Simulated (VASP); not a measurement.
# Hg (Fm-3m) in VASP: single point with LDA

Aim: the single point of Hg with LDA.

Program: VASP 6.6.1. These are calculated values, not measurements. Logs are shortened: lines on timing, memory, paths and dates and some standing lists are left out, and cuts for length are marked.

### 1 The cell of the first run

The structure is cubic, space group Fm-3m (No. 225). Conventional cell: a = 4.597 Å, b = 4.597 Å, c = 4.597 Å, α = 90.00°, β = 90.00°, γ = 90.00°. Hg (site symmetry m-3m) has 12 Hg at 3.25 Å within 4.3 Å.

### 2 Single point, LDA (strained)

File INCAR:

```
SYSTEM = Hg
PREC     = Accurate       ! precision mode
ENCUT    = 500            ! plane-wave cutoff, eV
EDIFF    = 1E-6           ! SCF threshold, eV
ISMEAR   = 0              ! smearing method
SIGMA    = 0.05           ! smearing width, eV
LREAL    = .FALSE.        ! projectors in reciprocal space
LASPH    = .TRUE.         ! aspherical terms in the spheres
NELM     = 120            ! most SCF steps
ALGO     = Normal         ! electronic algorithm
ISIF     = 2              ! what is computed and relaxed
LWAVE    = .FALSE.        ! write WAVECAR
LCHARG   = .FALSE.        ! write CHGCAR
GGA      = CA             ! functional
NBANDS   = 12             ! bands
GGA_COMPAT= .FALSE.
```

File KPOINTS:

```
regular mesh
0
G
  12 12 12
  0 0 0
```

File POSCAR:

```
Hg
1.0
    0.0000000000      2.2986029172      2.2986029172
    2.2986029172      0.0000000000      2.2986029172
    2.2986029172      2.2986029172      0.0000000000
Hg
1
Direct
    0.0000000000      0.0000000000      0.0000000000
```

Potentials or basis: VASP PAW LDA potentials, release 64 (Hg).

Started as:

```bash
> cat potpaw_LDA.64/Hg/POTCAR > POTCAR
> mpirun -np 1 vasp_std > vasp.out
```

OUTCAR:

```text
SYSTEM = Hg
   PREC = Accurate
   ENCUT = 500
   EDIFF = 1E-6
   ISMEAR = 0
   LREAL = .FALSE.
   LASPH = .TRUE.
   NELM = 120
   ISIF = 2
   GGA = CA

 ion  position               nearest neighbor table
   1  0.000  0.000  0.000-

  LATTYP: Found a face centered cubic cell.
 ALAT       =     4.5972058344

  Lattice vectors:

 A1 = (   0.0000000000,   2.2986029172,   2.2986029172)
 A2 = (   2.2986029172,   0.0000000000,   2.2986029172)
 A3 = (   2.2986029172,   2.2986029172,   0.0000000000)

Analysis of symmetry for initial positions (statically):
=====================================================================
 Subroutine PRICEL returns:
 Original cell was already a primitive cell.

 Routine SETGRP: Setting up the symmetry group for a
 face centered cubic supercell.

 Subroutine GETGRP returns: Found 48 space group operations
 (whereof 48 operations were pure point group operations)
 out of a pool of 48 trial point group operations.

The static configuration has the point symmetry O_h .

Analysis of symmetry for dynamics (positions and initial velocities):
=====================================================================
 Subroutine PRICEL returns:
 Original cell was already a primitive cell.

 Routine SETGRP: Setting up the symmetry group for a
 face centered cubic supercell.

 Subroutine GETGRP returns: Found 48 space group operations
 (whereof 48 operations were pure point group operations)
 out of a pool of 48 trial point group operations.

The dynamic configuration has the point symmetry O_h .

 Subroutine INISYM returns: Found 48 space group operations
 (whereof 48 operations are pure point group operations),
 and found     1 'primitive' translations

----------------------------------------------------------------------------------------

                                     Primitive cell

  volume of cell :      24.2897

  direct lattice vectors                    reciprocal lattice vectors
     0.000000000  2.298602917  2.298602917    -0.217523434  0.217523434  0.217523434
     2.298602917  0.000000000  2.298602917     0.217523434 -0.217523434  0.217523434
     2.298602917  2.298602917  0.000000000     0.217523434  0.217523434 -0.217523434

  length of vectors
     3.250715420  3.250715420  3.250715420     0.376761640  0.376761640  0.376761640

  position of ions in fractional coordinates (direct lattice)
     0.000000000  0.000000000  0.000000000

  ion indices of the primitive-cell ions
   primitive index   ion index
                 1           1

----------------------------------------------------------------------------------------

[... 81 lines left out ...]
   NUPDOWN=      -1.0000    fix difference up-down
   EMIN   =  10.00;   EMAX   =-10.00  energy-range for DOS
   EFERMI =   0.00;   METHOD = LEGACY
   ISMEAR =     0;   SIGMA  =   0.05  broadening in eV -4-tet -1-fermi 0-gaus
   EFERMI_NEDOS =   21; number of points for ismear=-14 and -15
   IALGO  =     38    algorithm
   IMIX   =      4    mixing-type and parameters
     AMIX     =   0.40;   BMIX     =  1.00
     AMIX_MAG =   1.60;   BMIX_MAG =  1.00
  volume/ion in A,a.u.               =      24.29       163.91
  Fermi-wavevector in a.u.,A,eV,Ry     =   1.294180  2.445645 22.788418  1.674901
  Thomas-Fermi vector in A             =   2.425779
   LORBIT       =      0    0 simple, 1 ext, 2 COOP (PROOUT), +10 PAW based schemes
   GGA     = CA    functional components
   LHFCALC =     F    Hartree Fock is set to
   AEXX    =    0.0000 exact exchange contribution
   IVDW    =     0    specifies the selected vdW correction
   LEPSILON=     F    determine dielectric tensor
   LRPA    =     F    only Hartree local field effects (RPA)
 non-spin polarized calculation
 Gauss-broadening in eV      SIGMA  =   0.05
  energy-cutoff  :      500.00
  volume of cell :       24.29
 maximum number of plane-waves:       636
   NGX = 11   NGY = 11   NGZ = 11

 number of electron      12.0000001 magnetization

 Free energy of the ion-electron system (eV)
  ---------------------------------------------------
  ext. energy  EPLUGINS =         0.00000000
  ---------------------------------------------------
  free energy    TOTEN  =        -0.92217333 eV

  energy without entropy =       -0.92170865  energy(sigma->0) =       -0.92194099

 E-fermi :   2.1699     XC(G=0): -11.0386

 val. band max:        2.1648542955   @ k =  -0.3333   0.4167   0.0833
 cond. band min:       2.2361172082   @ k =  -0.4167   0.1667   0.0000
 fundamental gap:      0.0712629128
 Fermi energy:         2.1699117831

 k-point     1 :       0.0000    0.0000    0.0000
  band No.  band energies     occupation
      1      -6.5874      2.00000
      2      -4.6197      2.00000
      3      -4.6197      2.00000
      4      -4.6197      2.00000
      5      -4.0075      2.00000
      6      -4.0075      2.00000
      7      15.7690      0.00000
      8      16.6915      0.00000
      9      16.6915      0.00000
     10      16.6915      0.00000
     11      20.8393      0.00000
     12      21.8973      0.00000
[... 331 lines left out ...]
 k-point    24 :      -0.4167    0.1667    0.0000
  band No.  band energies     occupation
      1      -5.2551      2.00000
      2      -4.7086      2.00000
      3      -4.3871      2.00000
      4      -3.9356      2.00000
      5      -3.5746      2.00000
      6       0.4431      2.00000
      7       2.2361      0.06113
      8      10.3044      0.00000
      9      13.2307      0.00000
     10      14.9054      0.00000
     11      21.0632      0.00000
     12      21.5737      0.00000

 [... further k-points ...]

------------------------ aborting loop because EDIFF is reached ----------------------------------------

  FORCE on cell =-STRESS in cart. coord.  units (eV):
  Direction    XX          YY          ZZ          XY          YZ          ZX
  --------------------------------------------------------------------------------------
  -------------------------------------------------------------------------------------
  Total       -0.4560411     -0.4560411     -0.4560411      0.0000000     -0.0000000      0.0000000
  in kB      -30.0810308    -30.0810308    -30.0810308      0.0000000     -0.0000000      0.0000000
  external PRESSURE =     -30.0810308 kB  Pullay stress =       0.0000000 kB

 VOLUME and BASIS-vectors are now :
 -----------------------------------------------------------------------------
  energy-cutoff  :      500.00
  volume of cell :       24.29
      direct lattice vectors                 reciprocal lattice vectors
     0.000000000  2.298602917  2.298602917    -0.217523434  0.217523434  0.217523434
     2.298602917  0.000000000  2.298602917     0.217523434 -0.217523434  0.217523434
     2.298602917  2.298602917  0.000000000     0.217523434  0.217523434 -0.217523434

 POSITION                                       TOTAL-FORCE (eV/Angst)
 -----------------------------------------------------------------------------------
      0.00000      0.00000      0.00000         0.000000     -0.000000      0.000000
 -----------------------------------------------------------------------------------
    total drift:                               -0.000000      0.000000     -0.000000

  FREE ENERGIE OF THE ION-ELECTRON SYSTEM (eV)
  ---------------------------------------------------
  free  energy   TOTEN  =        -0.9221733284 eV

  energy  without entropy=       -0.9217086517  energy(sigma->0) =       -0.92194099
```

Wall time 19 s (1 thread of Intel Xeon 8259CL, shared host); peak memory 0.14 GiB.

Results:

- Free energy: -0.9222 eV
- Pressure: -3.0 GPa
- Band gap on the k mesh: zero (bands 6 and 7 overlap by 1.80 eV)

Caveat: the cell differs from its parent crystal (strained); the cell stands under tension; spin-orbit coupling is left out, which moves the levels of the heavy elements.

The gap in the log of VASP goes by the Fermi energy; the results here count the filled bands.